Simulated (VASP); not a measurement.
# WS2 (R3m) in VASP: further runs

WS2 is run at these levels: PBEsol; tasks: relaxation of cell and atoms, single point.

Program: VASP 6.6.1. These are calculated values, not measurements. Logs are shortened: lines on timing, memory, paths and dates and some standing lists are left out, and cuts for length are marked.

## Step 1: The cell of the first run

It takes space group R3m (No. 160, trigonal). The conventional cell has a = 3.158 Å, b = 3.158 Å, c = 18.490 Å, α = 90.00°, β = 90.00°, γ = 120.00°. W (site symmetry 3m) has 6 S at 2.39 to 2.42 Å and 6 W at 3.16 Å within 3.2 Å. S (site symmetry 3m) has 3 W at 2.42 Å and 7 S at 3.13 to 3.16 Å within 3.2 Å. S (site symmetry 3m) has 3 W at 2.39 Å and 7 S at 3.13 to 3.16 Å within 3.2 Å.

## Step 2: Relaxation of cell and atoms, PBEsol, target pressure 5 GPa, at which the enthalpy is minimised

Input file INCAR:

```
PREC = Accurate
ENCUT = 600
EDIFF = 1E-6
ISMEAR = -1
SIGMA = 0.05
LREAL = F
LASPH = T
NELM = 100
ALGO = Normal
ISIF = 3
LWAVE = F
LCHARG = F
GGA = PS
IBRION = 2
NSW = 60
EDIFFG = -0.01
PSTRESS = 50.0
```

Input file KPOINTS:

```
regular mesh
0
Gamma
  10 10 10
```

Input file POSCAR:

```
WS2
1.0
    1.5790000000      0.9116360751      6.1633333333
   -1.5790000000      0.9116360751      6.1633333333
    0.0000000000     -1.8232721501      6.1633333333
W S
1 2
Direct
    0.0000000000      0.0000000000      0.0000000000
    0.5810000000      0.5810000000      0.5810000000
    0.7503000000      0.7503000000      0.7503000000
```

Potentials or basis: VASP PAW PBE potentials, release 64 (W_sv, S).

Launch:

```sh
$ cat potpaw_PBE.64/W_sv/POTCAR potpaw_PBE.64/S/POTCAR > POTCAR
$ mpirun -np 1 vasp_std > vasp.out
```

OUTCAR:

```text
PREC = Accurate
   ENCUT = 600
   EDIFF = 1E-6
   ISMEAR = -1
   LREAL = F
   LASPH = T
   NELM = 100
   ISIF = 3
   GGA = PS
   IBRION = 2
   NSW = 60
   EDIFFG = -0.01
   PSTRESS = 50.0

 ion  position               nearest neighbor table
   1  0.000  0.000  0.000-   3 2.39   3 2.39   3 2.39   2 2.42   2 2.42   2 2.42
   2  0.581  0.581  0.581-   1 2.42   1 2.42   1 2.42
   3  0.750  0.750  0.750-   1 2.39   1 2.39   1 2.39

  LATTYP: Found a trigonal (rhomboedric) cell.
 ALAT       =     6.4273633094
 COS(alpha) =     0.8792940837

  Lattice vectors:

 A1 = (   1.5790000000,   0.9116360751,   6.1633333333)
 A2 = (  -1.5790000000,   0.9116360751,   6.1633333333)
 A3 = (   0.0000000000,  -1.8232721501,   6.1633333333)

Analysis of symmetry for initial positions (statically):
=====================================================================
 Subroutine PRICEL returns:
 Original cell was already a primitive cell.

 Routine SETGRP: Setting up the symmetry group for a
 trigonal (rhombohedral) supercell.

 Subroutine GETGRP returns: Found  6 space group operations
 (whereof  6 operations were pure point group operations)
 out of a pool of 12 trial point group operations.

The static configuration has the point symmetry C_3v.

Analysis of symmetry for dynamics (positions and initial velocities):
=====================================================================
 Subroutine PRICEL returns:
 Original cell was already a primitive cell.

 Routine SETGRP: Setting up the symmetry group for a
 trigonal (rhombohedral) supercell.

 Subroutine GETGRP returns: Found  6 space group operations
 (whereof  6 operations were pure point group operations)
 out of a pool of 12 trial point group operations.

The dynamic configuration has the point symmetry C_3v.

 Subroutine INISYM returns: Found  6 space group operations
 (whereof  6 operations are pure point group operations),
 and found     1 'primitive' translations

----------------------------------------------------------------------------------------

                                     Primitive cell

  volume of cell :      53.2317

  direct lattice vectors                    reciprocal lattice vectors
     1.579000000  0.911636075  6.163333333     0.316656111  0.182821491  0.054083288
    -1.579000000  0.911636075  6.163333333    -0.316656111  0.182821491  0.054083288
     0.000000000 -1.823272150  6.163333333     0.000000000 -0.365642982  0.054083288

  length of vectors
     6.427363309  6.427363309  6.427363309     0.369621147  0.369621147  0.369621147

  position of ions in fractional coordinates (direct lattice)
     0.000000000  0.000000000  0.000000000
     0.581000000  0.581000000  0.581000000
     0.750300000  0.750300000  0.750300000

  ion indices of the primitive-cell ions
   primitive index   ion index
                 1           1
                 2           2
                 3           3

----------------------------------------------------------------------------------------

 KPOINTS: regular mesh

Automatic generation of k-mesh.
 Grid dimensions read from file:
 generate k-points for:   10   10   10

 Generating k-lattice:

  Cartesian coordinates                     Fractional coordinates (reciprocal lattice)
     0.031665611  0.018282149  0.005408329     0.100000000  0.000000000  0.000000000
    -0.031665611  0.018282149  0.005408329     0.000000000  0.100000000  0.000000000
     0.000000000 -0.036564298  0.005408329     0.000000000  0.000000000  0.100000000

  Length of vectors
     0.036962115  0.036962115  0.036962115

  Shift w.r.t. Gamma in fractional coordinates (k-lattice)
     0.000000000  0.000000000  0.000000000

 Subroutine IBZKPT returns following result:
 ===========================================

 Found    116 irreducible k-points:

 Following reciprocal coordinates:
            Coordinates               Weight
  0.000000  0.000000  0.000000      1.000000
  0.100000 -0.000000  0.000000      6.000000
  0.200000 -0.000000  0.000000      6.000000
  0.300000  0.000000  0.000000      6.000000
  0.400000  0.000000 -0.000000      6.000000
  0.500000  0.000000  0.000000      3.000000
[... 16 lines left out ...]
  0.300000  0.300000  0.000000      6.000000
  0.400000  0.300000 -0.000000     12.000000
 [... further k-points ...]
   k-points           NKPTS =    116   k-points in BZ     NKDIM =    116   number of bands    NBANDS=     17
   number of dos      NEDOS =    301   number of ions     NIONS =      3
   total plane-waves  NPLWV = 157464
   dimension x,y,z NGX =    54 NGY =   54 NGZ =   54
   dimension x,y,z NGXF=   108 NGYF=  108 NGZF=  108
   ions per type =               1   2
   NGX,Y,Z   is equivalent  to a cutoff of  13.97, 13.97, 13.97 a.u.
   NGXF,Y,Z  is equivalent  to a cutoff of  27.93, 27.93, 27.93 a.u.
 SYSTEM =  unknown system
   PREC   = accura    normal or accurate (medium, high low for compatibility)
   ISTART =      0    job   : 0-new  1-cont  2-samecut
   ICHARG =      2    charge: 1-file 2-atom 10-const
   ISPIN  =      1    spin polarized calculation?
   LNONCOLLINEAR =      F non collinear calculations
   LSORBIT =      F    spin-orbit coupling
   LASPH  =      T    aspherical Exc in radial PAW
   ENCUT  =  600.0 eV  44.10 Ry    6.64 a.u.  12.84 12.84 12.84*2*pi/ulx,y,z
   NELM   =    100;   NELMIN=  2; NELMDL= -5     # of ELM steps
   EDIFF  = 0.1E-05   stopping-criterion for ELM
   LREAL  =      F    real-space projection
   EDIFFG = -.1E-01   stopping-criterion for IOM
   NSW    =     60    number of steps for IOM
   IBRION =      2    ionic relax: 0-MD 1-quasi-New 2-CG
   NFREE  =      1    steps in history (QN), initial steepest desc. (CG)
   ISIF   =      3    stress and relaxation
   ISYM   =      2    0-nonsym 1-usesym 2-fastsym
   POTIM  = 0.5000    time-step for ionic-motion
   TEBEG  =    0.0;   TEEND  =   0.0 temperature during run
   PSTRESS=   50.0 pullay stress
   NELECT =      26.0000    total number of electrons
   NUPDOWN=      -1.0000    fix difference up-down
   EMIN   =  10.00;   EMAX   =-10.00  energy-range for DOS
   EFERMI =   0.00;   METHOD = LEGACY
   ISMEAR =    -1;   SIGMA  =   0.05  broadening in eV -4-tet -1-fermi 0-gaus
   EFERMI_NEDOS =   21; number of points for ismear=-14 and -15
   IALGO  =     38    algorithm
   IMIX   =      4    mixing-type and parameters
     AMIX     =   0.40;   BMIX     =  1.00
     AMIX_MAG =   1.60;   BMIX_MAG =  1.00
  volume/ion in A,a.u.               =      17.74       119.74
  Fermi-wavevector in a.u.,A,eV,Ry     =   1.289266  2.436359 22.615687  1.662206
  Thomas-Fermi vector in A             =   2.421169
   LORBIT       =      0    0 simple, 1 ext, 2 COOP (PROOUT), +10 PAW based schemes
   GGA     = PS    functional components
   LHFCALC =     F    Hartree Fock is set to
   AEXX    =    0.0000 exact exchange contribution
   IVDW    =     0    specifies the selected vdW correction
   LEPSILON=     F    determine dielectric tensor
   LRPA    =     F    only Hartree local field effects (RPA)
 conjugate gradient relaxation of ions
 non-spin polarized calculation
  energy-cutoff  :      600.00
  volume of cell :       53.23
 maximum number of plane-waves:      1800
 NGX is ok and might be reduce to    54
   NGX = 25   NGY = 25   NGZ = 25

--------------------------------------- Ionic step        1  -------------------------------------------

 number of electron      25.9999999 magnetization

 Free energy of the ion-electron system (eV)
  ---------------------------------------------------
  ext. energy  EPLUGINS =         0.00000000
  ---------------------------------------------------
  free energy    TOTEN  =       -25.26426969 eV

  energy without entropy =      -25.26426931  energy(sigma->0) =      -25.26426950

------------------------ aborting loop because EDIFF is reached ----------------------------------------

  FORCE on cell =-STRESS in cart. coord.  units (eV):
  Direction    XX          YY          ZZ          XY          YZ          ZX
  --------------------------------------------------------------------------------------
  -------------------------------------------------------------------------------------
  Total       -0.2743175     -0.2743175      0.0818045      0.0000000      0.0000000      0.0000000
  in kB       -8.2564544     -8.2564544      2.4621655      0.0000000      0.0000000      0.0000000
  external PRESSURE =     -54.6835811 kB  Pullay stress =      50.0000000 kB
[... 96 lines left out ...]
  FREE ENERGIE OF THE ION-ELECTRON SYSTEM (eV)
  ---------------------------------------------------
  free  energy   TOTEN  =       -25.2476144251 eV

  energy  without entropy=      -25.2476140101  energy(sigma->0) =      -25.24761422

  enthalpy is  TOTEN    =       -23.6364545360 eV   P V=        1.6111598891

[... ionic steps 4 to 10 ...]

--------------------------------------- Ionic step       11  -------------------------------------------

 number of electron      26.0000000 magnetization

------------------------ aborting loop because EDIFF is reached ----------------------------------------

  FORCE on cell =-STRESS in cart. coord.  units (eV):
  Direction    XX          YY          ZZ          XY          YZ          ZX
  --------------------------------------------------------------------------------------
  -------------------------------------------------------------------------------------
  Total        1.5874295      1.5874295      1.4566180      0.0000000      0.0000000      0.0000000
  in kB       52.0772749     52.0772749     47.7858664      0.0000000      0.0000000      0.0000000
  external PRESSURE =       0.6468054 kB  Pullay stress =      50.0000000 kB
[... 63 lines left out ...]
  enthalpy is  TOTEN    =       -23.6815657266 eV   P V=        1.5260015749

--------------------------------------- Ionic step       13  -------------------------------------------

 number of electron      26.0000000 magnetization

 Free energy of the ion-electron system (eV)
  ---------------------------------------------------
  ext. energy  EPLUGINS =         0.00000000
  ---------------------------------------------------
  free energy    TOTEN  =       -25.20827442 eV

  energy without entropy =      -25.20826834  energy(sigma->0) =      -25.20827138

 E-fermi :   9.0302     XC(G=0): -11.6559

 val. band max:        8.7186588519   @ k =   0.5000   0.5000   0.5000
 cond. band min:       9.4172988479   @ k =  -0.2000   0.2000   0.0000
 fundamental gap:      0.6986399960
 Fermi energy:         9.0301823827

 k-point     1 :       0.0000    0.0000    0.0000
  band No.  band energies     occupation
      1     -66.0203      2.00000
      2     -30.3328      2.00000
      3     -30.0994      2.00000
      4     -30.0994      2.00000
      5      -7.4963      2.00000
      6      -5.1348      2.00000
[... 9 lines left out ...]
     16      11.1738      0.00000
     17      11.1738      0.00000
[... 443 lines left out ...]
      1     -66.0011      2.00000
      2     -30.4327      2.00000
      3     -30.2669      2.00000
      4     -30.1995      2.00000
      5      -5.4862      2.00000
      6      -4.8101      2.00000
[... 9 lines left out ...]
     16      11.8943      0.00000
     17      12.6563      0.00000

 [... further k-points ...]

------------------------ aborting loop because EDIFF is reached ----------------------------------------

  FORCE on cell =-STRESS in cart. coord.  units (eV):
  Direction    XX          YY          ZZ          XY          YZ          ZX
  --------------------------------------------------------------------------------------
  -------------------------------------------------------------------------------------
  Total        1.5432360      1.5432360      1.5449785      0.0000000      0.0000000      0.0000000
  in kB       50.5436759     50.5436759     50.6007447      0.0000000      0.0000000      0.0000000
  external PRESSURE =       0.5626988 kB  Pullay stress =      50.0000000 kB
[... 18 lines left out ...]
  FREE ENERGIE OF THE ION-ELECTRON SYSTEM (eV)
  ---------------------------------------------------
  free  energy   TOTEN  =       -25.2082744249 eV

  energy  without entropy=      -25.2082683358  energy(sigma->0) =      -25.20827138

  enthalpy is  TOTEN    =       -23.6816383370 eV   P V=        1.5266360879

 reached required accuracy - stopping structural energy minimisation
```

It took 70 min on 1 thread of Intel Xeon Platinum 8488C (Sapphire Rapids), shared host; peak memory 0.51 GiB.

Results:

```yaml
Free_energy: -25.2083 eV
Relaxed_volume: 16.31 Å³/atom
Relaxed_cell: a = 6.092 Å, b = 6.092 Å, c = 6.092 Å, α = 29.63°, β = 29.63°, γ = 29.63°
Space_group_after_relaxing_to_0.1_Å: R3m (No. 160)
Energy_change_on_relaxing_the_run_minimises_the_enthalpy: +18.7 meV/atom
Ionic_steps: 13
Pressure_after_relaxing: 5.1 GPa
Largest_force_after_relaxing: 0.010 eV/Å
Band_gap_on_the_k_mesh: 0.70 eV (least direct gap 2.10 eV)
```

Forces in eV/Å, atoms in the order of the input:
```
W    0.000  0.000 -0.002
S    0.000  0.000 -0.008
S    0.000  0.000  0.010
```

Step by step:
| step | energy change (eV) | largest force (eV/Å) | pressure (GPa) | volume (Å³) |
| --- | --- | --- | --- | --- |
| 1 | 0.0000 | 0.6016 | -0.47 | 53.23 |
| 2 | 0.2348 | 2.2263 | 18.02 | 48.70 |
| 3 | 0.0167 | 0.5732 | 5.05 | 51.63 |
| 4 | 0.0192 | 0.3404 | 4.27 | 51.16 |
| 5 | 0.0189 | 0.3321 | 4.30 | 51.17 |
| 6 | 0.0320 | 0.1164 | 5.01 | 50.40 |
| 7 | 0.0470 | 0.3490 | 5.62 | 49.85 |
| 8 | 0.0479 | 0.2870 | 5.49 | 49.57 |
| 9 | 0.0626 | 0.1058 | 5.29 | 48.73 |
| 10 | 0.0647 | 0.1010 | 5.28 | 48.66 |
| 11 | 0.0586 | 0.0353 | 5.06 | 48.84 |
| 12 | 0.0567 | 0.0467 | 4.98 | 48.90 |
| 13 | 0.0560 | 0.0099 | 5.06 | 48.92 |

Final structure:
```
W S
1.0
     1.55764    0.89931    5.82035
    -1.55764    0.89931    5.82035
     0.00000   -1.79861    5.82035
W S
1 2
Direct
  0.99937 0.99937 0.99937
  0.57608 0.57608 0.57608
  0.75585 0.75585 0.75585
```

Caveat: the cell is relaxed towards a set pressure, so the run minimises the enthalpy, not the energy; the PAW data sets were made with another functional, which shifts forces and pressure a little; spin-orbit coupling is left out, which moves the levels of the heavy elements. As with any semilocal functional, this PBEsol gap is likely too small.

## Step 3: Relaxation of cell and atoms, PBEsol, target pressure 10 GPa, at which the enthalpy is minimised

Input file INCAR:

```
SYSTEM = WS2
PREC = Accurate
ENCUT = 600
EDIFF = 1E-6
ISMEAR = -1
SIGMA = 0.05
LREAL = .FALSE.
LASPH = .TRUE.
NELM = 60
ALGO = Normal
ISIF = 3
LWAVE = .FALSE.
LCHARG = .FALSE.
GGA = PS
IBRION = 2
NSW = 60
EDIFFG = -0.01
PSTRESS = 100.0
```

Input file KPOINTS:

```
Automatic mesh
0
G
  10 10 10
  0 0 0
```

POSCAR is that of step 2.

Potentials or basis: VASP PAW PBE potentials, release 64 (W_sv, S).

Launch:

```sh
$ cat potpaw_PBE.64/W_sv/POTCAR potpaw_PBE.64/S/POTCAR > POTCAR
$ mpirun -np 1 vasp_std > vasp.out
```

It took 1.6 h on 1 thread of Intel Xeon Platinum 8488C (Sapphire Rapids), shared host; peak memory 0.54 GiB.

It converged, with:

```
Free energy                                                : -25.0983 eV
Relaxed volume                                             : 15.50 Å³/atom
Relaxed cell                                               : a = 5.911 Å, b = 5.911 Å, c = 5.911 Å, α = 30.28°, β = 30.28°, γ = 30.28°
Space group after relaxing (to 0.1 Å)                      : R3m (No. 160)
Energy change on relaxing (the run minimises the enthalpy) : +55.3 meV/atom
Ionic steps                                                : 21
Pressure after relaxing                                    : 10.1 GPa
Band gap on the k mesh                                     : 0.47 eV (least direct gap 1.88 eV)
```

Step by step:
```
step  energy change (eV)  largest force (eV/Å)  pressure (GPa)  volume (Å³)
   1              0.0000                0.6016           -0.47        53.23
   2              0.9475                4.4461           42.08        44.79
   3              0.0700                1.0754            9.63        50.46
   4              0.0761                1.1059           10.01        50.36
   5              0.0946                0.6436            9.58        49.22
   6              0.1094                0.6725            9.53        48.96
   7              0.1253                0.1193            9.65        48.01
   8              0.1668                0.7814           10.08        47.11
   9              0.1760                0.3584           10.80        46.46
  10              0.1927                0.1390           11.29        46.11
  11              0.1943                0.1225           11.33        46.09
  12              0.1636                0.1717            9.04        46.57
  13              0.1746                0.1073            9.91        46.38
  14              0.1719                0.0491           10.03        46.42
  15              0.1712                0.0419           10.09        46.43
  16              0.1688                0.0152           10.03        46.47
  17              0.1683                0.0188            9.99        46.47
  18              0.1673                0.0167            9.97        46.49
  19              0.1654                0.0174            9.97        46.52
  20              0.1665                0.0158           10.04        46.50
  21              0.1660                0.0019           10.06        46.51
```

Final structure:
```cif
data_structure
_symmetry_space_group_name_H-M 'P 1'
_symmetry_Int_Tables_number 1
_cell_length_a 5.9107
_cell_length_b 5.9107
_cell_length_c 5.9107
_cell_angle_alpha 30.275
_cell_angle_beta 30.275
_cell_angle_gamma 30.275
_cell_volume 46.51
loop_
_atom_site_label
_atom_site_type_symbol
_atom_site_fract_x
_atom_site_fract_y
_atom_site_fract_z
_atom_site_occupancy
W1 W 0.99940 0.99940 0.99940 1
S1 S 0.57303 0.57303 0.57303 1
S2 S 0.75887 0.75887 0.75887 1
```

Levels at points of the mesh, in eV from the valence-band top:
| k point | band 10 | band 11 | band 12 | band 13 | band 14 | band 15 | band 16 | band 17 |
| --- | --- | --- | --- | --- | --- | --- | --- | --- |
| (0.00, 0.00, 0.00) | -2.65 | -2.65 | -1.99 | -1.04 | 1.83 | 1.83 | 2.40 | 2.40 |
| (0.50, 0.00, 0.00) | -4.72 | -2.93 | -2.27 | -1.92 | 2.25 | 2.27 | 3.20 | 3.55 |
| (0.50, 0.50, 0.00) | -4.46 | -3.97 | -2.56 | -2.02 | 2.16 | 2.43 | 3.06 | 4.50 |
| (0.50, 0.50, 0.50) | -3.94 | -2.52 | -2.52 | 0.00 | 1.88 | 1.88 | 2.20 | 2.20 |

Caveat: the cell is relaxed towards a set pressure, so the run minimises the enthalpy, not the energy; the PAW data sets were made with another functional, which shifts forces and pressure a little; spin-orbit coupling is left out, which moves the levels of the heavy elements.

(Continued in part 2 of 2.)
